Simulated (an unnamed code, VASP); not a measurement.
# SrTiO3 in VASP and in the unnamed code

File POSCAR:

```
SrTiO3
1.0
    3.9068515433      0.0000000000      0.0000000000
    0.0000000000      3.9068515433      0.0000000000
    0.0000000000      0.0000000000      3.9068515433
Sr Ti O
1 1 3
Direct
    0.0000000000      0.0000000000      0.0000000000
    0.5000000000      0.5000000000      0.5000000000
    0.5000000000      0.0000000000      0.5000000000
    0.5000000000      0.5000000000      0.0000000000
    0.0000000000      0.5000000000      0.5000000000
```

INCAR.step1

```
  PREC = Accurate
  ENCUT = 520
  EDIFF = 1E-5
  ISMEAR = 0
  SIGMA = 0.01
  LREAL = F
  LASPH = T
  NELM = 100
  ALGO = Normal
  ISIF = 2
  LWAVE = T
  NBANDS = 28
  GGA = PE
```

The input INCAR.step2:

```
  PREC = Accurate
  ENCUT = 520
  EDIFF = 1E-6
  ISMEAR = 0
  SIGMA = 0.01
  LREAL = F
  LASPH = T
  NELM = 100
  ALGO = Normal
  ISIF = 2
  LWAVE = F
  LCHARG = T
  GGA = PE
  LHFCALC = T
  AEXX = 0.25
  PRECFOCK = Fast
  LELF = T
  LVHAR = T
  NBANDS = 28
  ISTART = 1
```

Contents of KPOINTS:

```
regular mesh
0
Gamma
  4 4 4
```

Input for the unnamed code:

```yaml
crystal:
  lattice:
    - [3.9068515433, 0.0, 0.0]
    - [0.0, 3.9068515433, 0.0]
    - [0.0, 0.0, 3.9068515433]
  atoms:
    - { symbol: Sr, position: [0.0, 0.0, 0.0] }
    - { symbol: Ti, position: [0.5, 0.5, 0.5] }
    - { symbol: O, position: [0.5, 0.0, 0.5] }
    - { symbol: O, position: [0.5, 0.5, 0.0] }
    - { symbol: O, position: [0.0, 0.5, 0.5] }
kpoints:
  mp_grid: { grid: [4, 4, 4] }
  band_path:
    path: [[0.0, 0.0, 0.0], [0.0, 0.5, 0.0], [0.5, 0.5, 0.0], [0.5, 0.5, 0.5]]
    npoints: 1
hamiltonian:
  xc: pbe0
scf:
  occupations: { method: fixed }
  n_extra_bands: 5
output:
  forces: true
  stress: true
  eigenvalues: true
```

Alike in both runs: task single point; functional PBE0; k mesh 4 × 4 × 4; no spin polarisation.

|  | VASP | unnamed code |
| --- | --- | --- |
| version | VASP 6.6.1 | unnamed code |
| potentials or method | VASP PAW PBE potentials, release 64 (Sr_sv, Ti_sv, O) | plane waves, PAW |
| plane-wave cutoff (eV) | 520 | 420 |
| occupations | gaussian, width 0.01 eV | fixed |
| valence electrons in the cell | 40 | 40 |

|  | VASP | unnamed code | unnamed code less VASP |
| --- | --- | --- | --- |
| gap on the k mesh at the Fermi level (eV) | 4.05 | 4.07 | +0.016 |
| pressure (GPa) | -1.3 | -1.9 | -0.56 |

The unnamed code's warnings: stress exchange threshold loose, stress scf threshold loose.

Time and hardware:

- unnamed code: 40 s of wall time on 4 threads of an AMD EPYC (Zen 3), started by `dft run input.yaml --threads 4 --pin off --max-ram 6451MiB --backend cpu --events-out ev --progress --plain --runs-dir out`.

Each time is that of a single run on a shared host, so it is rough. A run may also have computed things that aren't shown. The unnamed code was a development build.
